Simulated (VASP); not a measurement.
PbS:

```
Pb S
1.0
     0.00000    2.96000    2.96000
     2.96000    0.00000    2.96000
     2.96000    2.96000    0.00000
Pb S
1 1
Direct
  0.00000 0.00000 0.00000
  0.50000 0.50000 0.50000
```

- Program: VASP 6.6.1
- Task: relaxation of cell and atoms
- Functional: LDA
- Potentials or basis: VASP PAW LDA potentials, release 64 (Pb_d, S)
- Cutoff: 500 eV
- k mesh: 10 × 10 × 10
- Occupations: gaussian, width 0.01 eV
- Spin: no spin polarisation

At the start: pressure -2.2 GPa; volume 25.93 Å³/atom.

Problem. Where does the relaxation end?

Solution. Over 17 steps the energy falls by 6.6 meV/atom and the volume is 25.00 Å³/atom (-3.6 %); space group Fm-3m (No. 225, to 0.1 Å) before and after.

Step by step:
```tsv
step	energy change (eV)	largest force (eV/Å)	pressure (GPa)	volume (Å³)
1	0.0000	0.0000	-2.22	51.87
2	-0.0109	0.0000	0.96	49.22
3	-0.0133	0.0000	0.02	49.99
4	-0.0133	0.0000	-0.03	50.03
5	-0.0133	0.0000	-0.03	50.02
6	-0.0133	0.0000	-0.03	50.02
7	-0.0133	0.0000	-0.03	50.02
8	-0.0133	0.0000	-0.03	50.02
9	-0.0133	0.0000	-0.03	50.02
10	-0.0133	0.0000	-0.03	50.02
11	-0.0133	0.0000	-0.03	50.02
12	-0.0133	0.0000	-0.03	50.02
13	-0.0133	0.0000	-0.03	50.02
14	-0.0133	0.0000	-0.03	50.02
15	-0.0133	0.0000	-0.02	50.02
16	-0.0133	0.0000	-0.02	50.01
17	-0.0133	0.0000	-0.01	50.01
```

Final structure:
```cif
data_structure
_symmetry_space_group_name_H-M 'P 1'
_symmetry_Int_Tables_number 1
_cell_length_a 4.1353
_cell_length_b 4.1353
_cell_length_c 4.1353
_cell_angle_alpha 60.000
_cell_angle_beta 60.000
_cell_angle_gamma 60.000
_cell_volume 50.01
loop_
_atom_site_label
_atom_site_type_symbol
_atom_site_fract_x
_atom_site_fract_y
_atom_site_fract_z
_atom_site_occupancy
Pb1 Pb 0.00000 0.00000 0.00000 1
S1 S 0.50000 0.50000 0.50000 1
```

The LDA cell relaxation behind this (2 atoms in its input) took 1.9 min of wall time on one MPI rank of Intel Xeon (Emerald Rapids). The command was `mpirun -np 1 vasp_std > vasp.out`. The host was shared with other jobs.
